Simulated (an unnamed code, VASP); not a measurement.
**NaI: VASP beside the unnamed code**

The input POSCAR:

```
NaI
1.0
    0.0000000000      3.2334440900      3.2334440900
    3.2334440900      0.0000000000      3.2334440900
    3.2334440900      3.2334440900      0.0000000000
Na I
1 1
Direct
    0.0000000000      0.0000000000      0.0000000000
    0.5000000000      0.5000000000      0.5000000000
```

Contents of INCAR.step1:

```
PREC = Accurate ; ENCUT = 520
EDIFF = 1E-5 ; ISMEAR = -1
SIGMA = 0.02 ; LREAL = F
LASPH = T ; NELM = 80
ALGO = Normal ; ISIF = 2
LWAVE = T ; LCHARG = F
NBANDS = 14 ; GGA = PE
```

INCAR.step2

```
PREC = Accurate ; ENCUT = 520
EDIFF = 1E-6 ; ISMEAR = -1
SIGMA = 0.02 ; LREAL = F
LASPH = T ; NELM = 80
ALGO = Normal ; ISIF = 2
LWAVE = F ; LCHARG = F
GGA = PE ; LHFCALC = T
AEXX = 0.25 ; PRECFOCK = Normal
NBANDS = 14 ; ISTART = 1
```

File KPOINTS:

```
Automatic mesh
0
Gamma
  6 6 6
```

Input for the unnamed code:

```yaml
crystal:
  lattice:
    - [0.0, 3.23344409, 3.23344409]
    - [3.23344409, 0.0, 3.23344409]
    - [3.23344409, 3.23344409, 0.0]
  atoms:
    - { symbol: Na, position: [0.0, 0.0, 0.0] }
    - { symbol: I, position: [0.5, 0.5, 0.5] }
  symmetry: { tolerance: 0.0003 }
hamiltonian:
  xc: pbe0
  pseudopotentials: { kind: paw, paw: { folder: soft_1 } }
basis:
  ecutwfc: 420
magnetization:
  spin_polarized: false
scf:
  occupations: { method: fermi_dirac, width: 0.02 }
kpoints:
  mp_grid: { grid: [6, 6, 6], shift: [0, 0, 0] }
output:
  forces: true
  stress: true
  eigenvalues: true
  bader: true
  populations: true
  elf: true
  write_potential: true
  write_density: true
  volumetric_format: npy
  dos:
    e_range: [-12, 8]
    de: 0.05
    projected: { site_lists: { I: [I], Na: [Na] } }
```

Alike in both runs: task single point; functional PBE0; k mesh 6 × 6 × 6; occupations fermi-dirac, width 0.02 eV; no spin polarisation.

|  | VASP | unnamed code |
| --- | --- | --- |
| version | VASP 6.6.1 | unnamed code |
| potentials or method | VASP PAW PBE potentials, release 64 (Na_pv, I) | PAW plane waves |
| plane-wave cutoff (eV) | 520 | 420 |
| valence electrons in the cell | 14 | 26 |

|  | VASP | unnamed code | unnamed code less VASP |
| --- | --- | --- | --- |
| gap on the k mesh at the Fermi level (eV) | 5.34 | 5.35 | +0.012 |
| pressure (GPa) | 0.1 | 0.1 | +0.01 |

VASP's potentials hold 14 valence electrons a cell and the unnamed code's 26, so a difference there can come from the potentials and not from the codes. The unnamed code's warnings: stress exchange threshold loose, stress scf threshold loose.

Spin-orbit coupling is off throughout.

Time and hardware:

|  | VASP | unnamed code |
| --- | --- | --- |
| wall time | not given | 26 s |
| run on | 1 core | 2 threads |
| processor | Intel Xeon 8259CL | Arm Neoverse V1 |
| launch command | `mpirun -np 1 vasp_std > vasp.out` | `dft run input.yaml --threads 2 --pin off --max-ram 5632MiB --backend cpu --events-out ev --progress --plain --runs-dir out` |

Each run was timed once on a host shared with other jobs, which can slow it. A time includes anything else that the run computed. The unnamed code was a development build.
